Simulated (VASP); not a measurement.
# Y7Ga16 (a cell with a defect) in VASP: further runs

Y7Ga16 (a cell with a defect) is run at these levels: LDA; tasks: single point.

Everything below comes from runs of VASP 6.6.1. Logs are shortened: lines on timing, memory, paths and dates and some standing lists are left out, and cuts for length are marked.

**1. The cell of the first run**

The cell holds a defect, 23 atoms: a = 8.340 Å, b = 8.340 Å, c = 8.130 Å, α = 90.00°, β = 90.00°, γ = 120.00°.

**2. Single point, LDA**

INCAR reads:

```
ALGO = Normal
EDIFF = 1E-6
ENCUT = 520
ISIF = 2
ISMEAR = -1
LASPH = T
LCHARG = F
LREAL = Auto
LWAVE = F
NBANDS = 160
NELM = 100
PREC = Accurate
SIGMA = 0.1
```

KPOINTS reads:

```
k-points
0
Gamma
  2 2 2
```

POSCAR reads:

```
Y7Ga16
1.0
    8.3400355600      0.0000000000      0.0000000000
   -4.1700177800      7.2226843800      0.0000000000
    0.0000000000      0.0000000000      8.1303974800
Ga Y
16 7
Direct
    0.1695212934      0.3287795610      0.2267260616
    0.3258777817      0.1609355939      0.3151890183
    0.1690909751      0.3286222788      0.7737057156
    0.3259278105      0.1610013589      0.6860729766
    0.1775658489      0.8405826256      0.2151962440
    0.3335122272      0.6621191995      0.2562656998
    0.1767282768      0.8400225845      0.7844798505
    0.3333976761      0.6620272669      0.7449446371
    0.6753078205      0.3356146929      0.3153430083
    0.8240395613      0.1637269383      0.2159971889
    0.6753689153      0.3356004323      0.6854065885
    0.8234493460      0.1635668870      0.7860375850
    0.6677888345      0.8292659190      0.2565952040
    0.8320348287      0.6600969597      0.2277998099
    0.6676853184      0.8293217154      0.7441574677
    0.8313229081      0.6596791095      0.7742070441
   -0.0063821544     -0.0036566737      0.0004556973
   -0.0247919520     -0.0162075475      0.5005505586
    0.0072285988      0.5032764563      0.0005259275
    0.0264719519      0.5088436385      0.5004073921
    0.5007817102      0.4178735829      0.0005527405
    0.5002935668     -0.0226497506      0.5004995156
    0.5002052916      0.5176392603      0.5004964407
```

Potentials or basis: VASP PAW LDA potentials, release 64 (Ga_d, Y_sv).

The run is started by

```bash
cat potpaw_LDA.64/Ga_d/POTCAR potpaw_LDA.64/Y_sv/POTCAR > POTCAR
mpirun -np 1 vasp_std > vasp.out
```

OUTCAR:

```text
EDIFF = 1E-6
   ENCUT = 520
   ISIF = 2
   ISMEAR = -1
   LASPH = T
   LREAL = Auto
   NELM = 100
   PREC = Accurate

 ion  position               nearest neighbor table
   1  0.170  0.329  0.227-   6 2.42   2 2.45  10 2.50  17 3.03  19 3.05  21 3.08  20 3.23  23 3.27
                            18 3.35
   2  0.326  0.161  0.315-   1 2.45   5 2.45   9 2.52  18 2.95  23 2.98  22 2.99  21 3.18  17 3.51

   3  0.169  0.329  0.774-   8 2.42   4 2.45  12 2.50  17 3.03  19 3.05  21 3.09  20 3.22  23 3.27
                            18 3.34
   4  0.326  0.161  0.686-   3 2.45   7 2.45  11 2.52  18 2.95  23 2.99  22 2.99  21 3.18  17 3.51
[... 15 lines left out ...]
  13  0.668  0.829  0.257-   6 2.41  14 2.42  10 2.44  18 2.98  23 3.00  22 3.02  17 3.14
  14  0.832  0.660  0.228-  13 2.42   9 2.45   5 2.50  19 3.03  17 3.05  21 3.09  18 3.23  23 3.27
                            20 3.34
  15  0.668  0.829  0.744-   8 2.41  16 2.42  12 2.44  18 2.98  23 3.00  22 3.02  17 3.14
  16  0.831  0.660  0.774-  15 2.42  11 2.45   7 2.50  19 3.03  17 3.05  21 3.08  18 3.23  23 3.27
                            20 3.35
  17  0.994  0.996  0.000-  12 3.00  10 3.00   5 3.01   7 3.02   1 3.03   3 3.03  16 3.05  14 3.05
                            13 3.14  15 3.14   4 3.51   2 3.51  21 3.92  18 4.07  18 4.07  19 4.17
  18  0.975  0.984  0.501-   2 2.95   4 2.95  15 2.98  13 2.98  14 3.23  16 3.23  10 3.33  12 3.34
                             3 3.34   1 3.35   7 3.41   5 3.42  23 3.93  22 3.93  17 4.07  17 4.07
  19  0.007  0.503  0.001-   5 3.00   7 3.00  12 3.01  10 3.02  16 3.03  14 3.03   1 3.05   3 3.05
                             8 3.14   6 3.14   9 3.51  11 3.51  21 3.92  20 4.07  20 4.07  17 4.17
  20  0.026  0.509  0.500-  11 2.95   9 2.95   6 2.98   8 2.98   3 3.22   1 3.23   7 3.33   5 3.34
                            14 3.34  16 3.35  10 3.41  12 3.42  23 3.91  22 3.93  19 4.07  19 4.07
  21  0.501  0.418  0.001-  16 3.08   1 3.08  14 3.09   3 3.09   4 3.18   2 3.18   9 3.18  11 3.19
                            19 3.92  17 3.92  23 4.15  23 4.15
  22  0.500  0.977  0.500-  11 2.99   2 2.99   9 2.99   4 2.99  15 3.02   6 3.02  13 3.02   8 3.02
                             7 3.29   5 3.29  10 3.30  12 3.30  23 3.83  20 3.93  18 3.93
  23  0.500  0.518  0.500-   2 2.98   4 2.99  11 2.99   9 2.99  15 3.00   6 3.00  13 3.00   8 3.00
                             3 3.27   1 3.27  14 3.27  16 3.27  22 3.83  20 3.91  18 3.93  21 4.15

  LATTYP: Found a hexagonal cell.
 ALAT       =     8.3400355600
 C/A-ratio  =     0.9748636467

  Lattice vectors:

 A1 = (   8.3400355600,   0.0000000000,   0.0000000000)
 A2 = (  -4.1700177800,   7.2226843800,   0.0000000000)
 A3 = (   0.0000000000,   0.0000000000,   8.1303974800)

Analysis of symmetry for initial positions (statically):
=====================================================================
 Subroutine PRICEL returns:
 Original cell was already a primitive cell.

 Routine SETGRP: Setting up the symmetry group for a
 hexagonal supercell.

 Subroutine GETGRP returns: Found  1 space group operations
 (whereof  1 operations were pure point group operations)
 out of a pool of 24 trial point group operations.

The static configuration has the point symmetry C_1 .

Analysis of symmetry for dynamics (positions and initial velocities):
=====================================================================
 Subroutine PRICEL returns:
 Original cell was already a primitive cell.

 Routine SETGRP: Setting up the symmetry group for a
 hexagonal supercell.

 Subroutine GETGRP returns: Found  1 space group operations
 (whereof  1 operations were pure point group operations)
 out of a pool of 24 trial point group operations.

The dynamic configuration has the point symmetry C_1 .

 Subroutine INISYM returns: Found  1 space group operations
 (whereof  1 operations are pure point group operations),
 and found     1 'primitive' translations

----------------------------------------------------------------------------------------

                                     Primitive cell

  volume of cell :     489.7544

  direct lattice vectors                    reciprocal lattice vectors
     8.340035560  0.000000000  0.000000000     0.119903565  0.069226339  0.000000000
    -4.170017780  7.222684380  0.000000000     0.000000000  0.138452679  0.000000000
     0.000000000  0.000000000  8.130397480     0.000000000  0.000000000  0.122995217

  length of vectors
     8.340035560  8.340037047  8.130397480     0.138452703  0.138452679  0.122995217

  position of ions in fractional coordinates (direct lattice)
     0.169521293  0.328779561  0.226726062
     0.325877782  0.160935594  0.315189018
     0.169090975  0.328622279  0.773705716
[... 58 lines left out ...]
     0.059951783  0.034613170  0.000000000     0.500000000  0.000000000  0.000000000
     0.000000000  0.069226339  0.000000000     0.000000000  0.500000000  0.000000000
     0.000000000  0.000000000  0.061497608     0.000000000  0.000000000  0.500000000

  Length of vectors
     0.069226352  0.069226339  0.061497608

  Shift w.r.t. Gamma in fractional coordinates (k-lattice)
     0.000000000  0.000000000  0.000000000

 Subroutine IBZKPT returns following result:
 ===========================================

 Found      8 irreducible k-points:

 Following reciprocal coordinates:
            Coordinates               Weight
  0.000000  0.000000  0.000000      1.000000
  0.500000  0.000000  0.000000      1.000000
  0.000000  0.500000  0.000000      1.000000
  0.500000  0.500000  0.000000      1.000000
  0.000000  0.000000  0.500000      1.000000
  0.500000  0.000000  0.500000      1.000000
  0.000000  0.500000  0.500000      1.000000
  0.500000  0.500000  0.500000      1.000000
   k-points           NKPTS =      8   k-points in BZ     NKDIM =      8   number of bands    NBANDS=    160
   number of dos      NEDOS =    301   number of ions     NIONS =     23
   total plane-waves  NPLWV = 245760
   dimension x,y,z NGX =    64 NGY =   64 NGZ =   60
   dimension x,y,z NGXF=   128 NGYF=  128 NGZF=  120
   ions per type =              16   7
   NGX,Y,Z   is equivalent  to a cutoff of  12.76, 12.76, 12.27 a.u.
   NGXF,Y,Z  is equivalent  to a cutoff of  25.51, 25.51, 24.54 a.u.
 SYSTEM =  unknown system
   PREC   = accura    normal or accurate (medium, high low for compatibility)
   ISTART =      0    job   : 0-new  1-cont  2-samecut
   ICHARG =      2    charge: 1-file 2-atom 10-const
   ISPIN  =      1    spin polarized calculation?
   LNONCOLLINEAR =      F non collinear calculations
   LSORBIT =      F    spin-orbit coupling
   LASPH  =      T    aspherical Exc in radial PAW
   ENCUT  =  520.0 eV  38.22 Ry    6.18 a.u.  15.51 15.51 15.12*2*pi/ulx,y,z
   NELM   =    100;   NELMIN=  2; NELMDL= -5     # of ELM steps
   EDIFF  = 0.1E-05   stopping-criterion for ELM
   LREAL  =      T    real-space projection
   EDIFFG = 0.1E-04   stopping-criterion for IOM
   NSW    =      0    number of steps for IOM
   IBRION =     -1    ionic relax: 0-MD 1-quasi-New 2-CG
   NFREE  =      0    steps in history (QN), initial steepest desc. (CG)
   ISIF   =      2    stress and relaxation
   ISYM   =      2    0-nonsym 1-usesym 2-fastsym
   POTIM  = 0.5000    time-step for ionic-motion
   TEBEG  =    0.0;   TEEND  =   0.0 temperature during run
   PSTRESS=    0.0 pullay stress
   NELECT =     285.0000    total number of electrons
   NUPDOWN=      -1.0000    fix difference up-down
   EMIN   =  10.00;   EMAX   =-10.00  energy-range for DOS
   EFERMI =   0.00;   METHOD = LEGACY
   ISMEAR =    -1;   SIGMA  =   0.10  broadening in eV -4-tet -1-fermi 0-gaus
   EFERMI_NEDOS =   21; number of points for ismear=-14 and -15
   IALGO  =     38    algorithm
   IMIX   =      4    mixing-type and parameters
     AMIX     =   0.40;   BMIX     =  1.00
     AMIX_MAG =   1.60;   BMIX_MAG =  1.00
  volume/ion in A,a.u.               =      21.29       143.70
  Fermi-wavevector in a.u.,A,eV,Ry     =   1.366775  2.582830 25.416687  1.868074
  Thomas-Fermi vector in A             =   2.492886
   LORBIT       =      0    0 simple, 1 ext, 2 COOP (PROOUT), +10 PAW based schemes
   GGA     = CA    functional components
   LHFCALC =     F    Hartree Fock is set to
   AEXX    =    0.0000 exact exchange contribution
   IVDW    =     0    specifies the selected vdW correction
   LEPSILON=     F    determine dielectric tensor
   LRPA    =     F    only Hartree local field effects (RPA)
 non-spin polarized calculation
  energy-cutoff  :      520.00
  volume of cell :      489.75
 maximum number of plane-waves:     13218
 NGX is ok and might be reduce to    64
   NGX = 31   NGY = 31   NGZ = 31

 number of electron     285.0000000 magnetization

 Free energy of the ion-electron system (eV)
  ---------------------------------------------------
  ext. energy  EPLUGINS =         0.00000000
  ---------------------------------------------------
  free energy    TOTEN  =      -118.65174968 eV

  energy without entropy =     -118.28313434  energy(sigma->0) =     -118.46744201

 E-fermi :   4.5384     XC(G=0): -10.8413

 val. band max:        4.5245237861   @ k =   0.5000   0.0000   0.0000
 cond. band min:       4.6135563047   @ k =   0.5000   0.5000   0.0000
 fundamental gap:      0.0890325186
 Fermi energy:         4.5383843574

 k-point     1 :       0.0000    0.0000    0.0000
  band No.  band energies     occupation
      1     -38.2983      2.00000
      2     -37.8207      2.00000
      3     -37.8176      2.00000
      4     -37.7523      2.00000
      5     -37.6982      2.00000
      6     -37.6946      2.00000
[... 1245 lines left out ...]
    153       6.5187      0.00000
    154       6.6139      0.00000
 [bands above 154 left out]

------------------------ aborting loop because EDIFF is reached ----------------------------------------

  FORCE on cell =-STRESS in cart. coord.  units (eV):
  Direction    XX          YY          ZZ          XY          YZ          ZX
  --------------------------------------------------------------------------------------
  -------------------------------------------------------------------------------------
  Total       -4.9753878     -5.5000340    -16.9658593      0.4709266      0.0040792      0.0091922
  in kB      -16.2764318    -17.9927538    -55.5019353      1.5405843      0.0133446      0.0300714
  external PRESSURE =     -29.9237070 kB  Pullay stress =       0.0000000 kB

 VOLUME and BASIS-vectors are now :
 -----------------------------------------------------------------------------
  energy-cutoff  :      520.00
  volume of cell :      489.75
      direct lattice vectors                 reciprocal lattice vectors
     8.340035560  0.000000000  0.000000000     0.119903565  0.069226339  0.000000000
    -4.170017780  7.222684380  0.000000000     0.000000000  0.138452679  0.000000000
     0.000000000  0.000000000  8.130397480     0.000000000  0.000000000  0.122995217

 POSITION                                       TOTAL-FORCE (eV/Angst)
 -----------------------------------------------------------------------------------
      0.04280      2.37467      1.84337        -0.026967     -0.063616      0.121037
      2.04673      1.16239      2.56261         0.043358     -0.041245     -0.061386
      0.03986      2.37354      6.29054        -0.025416     -0.062970     -0.116548
      2.04687      1.16286      5.57805         0.043237     -0.041673      0.060535
     -2.02434      6.07126      1.74963         0.019591     -0.028433      0.015622
      0.02046      4.78228      2.08354         0.041251     -0.032409     -0.012744
[... 15 lines left out ...]
      0.09690      7.05909      4.06926         0.018660     -0.033627      0.000477
      2.01317      3.73874      4.06924         0.021048     -0.026066      0.000265
 -----------------------------------------------------------------------------------
    total drift:                                0.001534     -0.000181     -0.001767

  FREE ENERGIE OF THE ION-ELECTRON SYSTEM (eV)
  ---------------------------------------------------
  free  energy   TOTEN  =      -118.6517496818 eV

  energy  without entropy=     -118.2831343389  energy(sigma->0) =     -118.46744201
```

It took 13 min on 1 thread of AMD EPYC 9R45 (Zen 5), shared host; peak memory 0.62 GiB.

Results:

* Free energy: -118.6517 eV
* Pressure: -3.0 GPa
* Largest force: 0.957 eV/Å

Forces on the atoms (eV/Å):
```
Ga  -0.027 -0.064  0.121
Ga   0.043 -0.041 -0.061
Ga  -0.025 -0.063 -0.117
Ga   0.043 -0.042  0.061
Ga   0.020 -0.028  0.016
Ga   0.041 -0.032 -0.013
Ga   0.022 -0.028 -0.014
Ga   0.042 -0.031  0.012
Ga   0.012 -0.056 -0.059
Ga   0.013 -0.033  0.012
Ga   0.011 -0.056  0.060
Ga   0.014 -0.031 -0.015
Ga   0.009 -0.055 -0.013
Ga   0.068 -0.005  0.111
Ga   0.010 -0.055  0.013
Ga   0.071 -0.002 -0.117
Y    0.035 -0.022  0.000
Y    0.070 -0.025  0.001
Y    0.003 -0.034  0.000
Y   -0.031 -0.066  0.001
Y   -0.483  0.826  0.000
Y    0.019 -0.034  0.000
Y    0.021 -0.026  0.000
```

Caveat: the k points lie up to 0.43 Å⁻¹ apart.

**3. Single point, LDA**

INCAR reads:

```
SYSTEM = Y7Ga16
ALGO = Normal
EDIFF = 1E-6
ENCUT = 520
GGA = CA
ISIF = 2
ISMEAR = -1
LASPH = .True.
LCHARG = .True.
LELF = .True.
LREAL = Auto
LVHAR = .True.
LWAVE = .False.
NBANDS = 160
NELM = 100
PREC = Accurate
SIGMA = 0.1
```

KPOINTS reads:

```
k-points
0
Gamma
  2 2 2
  0 0 0
```

POSCAR reads:

```
Y7Ga16
1.0
    8.3400355600      0.0000000000      0.0000000000
   -4.1700177800      7.2226843800      0.0000000000
    0.0000000000      0.0000000000      8.1303974800
Ga Y
16 7
Direct
    0.1771816925      0.3355133455      0.2153902075
    0.3257685345      0.1636381902      0.3151249378
    0.1766951935      0.3353899842      0.7846878355
    0.3258099539      0.1636183914      0.6860362010
    0.1695726854      0.8394607435      0.2266325852
    0.3334086330      0.6699690510      0.2560916616
    0.1688273299      0.8390297404      0.7732778152
    0.3332784857      0.6700157096      0.7450124074
    0.6751866262      0.3382722921      0.3152967621
    0.8317209932      0.1704704145      0.2273393158
    0.6752573493      0.3383552252      0.6853512407
    0.8313422107      0.1703387460      0.7740963484
    0.6676742973      0.8371296158      0.2566019687
    0.8241310031      0.6590638258      0.2164232443
    0.6675601755      0.8370512516      0.7441356975
    0.8232114973      0.6584593414      0.7859621889
   -0.0064800967     -0.0042041156      0.0004187987
   -0.0248691926     -0.0096351988      0.5004979166
    0.0070401342      0.5026798637      0.0004897670
    0.0263958647      0.5160283634      0.5003562261
    0.5005584504      0.0813025974      0.0004191677
    0.5001563288     -0.0187817981      0.5004661839
    0.5000102591      0.5215170429      0.5004279323
```

Potentials or basis: VASP PAW LDA potentials, release 64 (Ga_d, Y_sv).

The run is started by

```bash
cat potpaw_LDA.64/Ga_d/POTCAR potpaw_LDA.64/Y_sv/POTCAR > POTCAR
mpirun -np 1 vasp_std > vasp.out
```

Run time: 24 min. Hardware: 1 thread of Intel Xeon Platinum 8259CL at 2.50GHz (Skylake/Cascade Lake), shared host; peak memory 0.65 GiB.

Results (log left out):

```yaml
Free_energy: -118.6533 eV
Pressure: -3.0 GPa
Largest_force: 0.956 eV/Å
```

Forces on the atoms (eV/Å):
```
Ga  -0.013  0.032  0.016
Ga  -0.012  0.057 -0.062
Ga  -0.012  0.032 -0.014
Ga  -0.011  0.057  0.061
Ga  -0.070  0.005  0.120
Ga  -0.009  0.054 -0.011
Ga  -0.067  0.008 -0.114
Ga  -0.008  0.055  0.011
Ga  -0.045  0.041 -0.058
Ga   0.030  0.061  0.113
Ga  -0.046  0.040  0.059
Ga   0.032  0.061 -0.118
Ga  -0.041  0.034 -0.012
Ga  -0.021  0.029  0.012
Ga  -0.041  0.035  0.012
Ga  -0.021  0.029 -0.014
Y   -0.001  0.041  0.000
Y    0.016  0.066  0.000
Y   -0.026  0.020 -0.001
Y   -0.076  0.012  0.000
Y    0.474 -0.830 -0.001
Y   -0.016  0.028  0.001
Y   -0.014  0.035  0.001
```

Stress tensor (GPa, compression positive):
```
-1.62  0.15  0.00
 0.15 -1.81  0.00
 0.00  0.00 -5.55
```

Levels at points of the mesh, in eV from the Fermi level:
| k point | band 139 | band 140 | band 141 | band 142 | band 143 | band 144 | band 145 | band 146 | band 147 | band 148 |
| --- | --- | --- | --- | --- | --- | --- | --- | --- | --- | --- |
| (0.00, 0.00, 0.00) | -0.39 | -0.24 | -0.23 | -0.11 | -0.06 | 0.30 | 0.66 | 0.78 | 0.92 | 0.97 |
| (0.50, 0.00, 0.00) | -0.39 | -0.39 | -0.23 | -0.18 | -0.03 | -0.01 | 0.58 | 0.97 | 1.02 | 1.08 |
| (0.00, 0.50, 0.00) | -0.31 | -0.27 | -0.18 | -0.15 | 0.08 | 0.22 | 0.41 | 0.55 | 1.13 | 1.32 |
| (0.50, 0.50, 0.00) | -0.31 | -0.27 | -0.18 | -0.15 | 0.08 | 0.22 | 0.41 | 0.55 | 1.14 | 1.32 |
| (0.00, 0.00, 0.50) | -0.56 | -0.39 | -0.34 | -0.20 | -0.17 | -0.08 | 0.32 | 0.76 | 0.85 | 0.90 |
| (0.50, 0.00, 0.50) | -0.87 | -0.76 | -0.51 | -0.36 | 0.13 | 0.22 | 0.28 | 0.56 | 0.61 | 1.29 |
| (0.00, 0.50, 0.50) | -0.91 | -0.71 | -0.37 | -0.25 | -0.06 | 0.43 | 0.43 | 0.62 | 0.82 | 1.03 |
| (0.50, 0.50, 0.50) | -0.91 | -0.70 | -0.37 | -0.25 | -0.06 | 0.43 | 0.43 | 0.62 | 0.82 | 1.03 |

Caveat: the k points lie up to 0.43 Å⁻¹ apart.
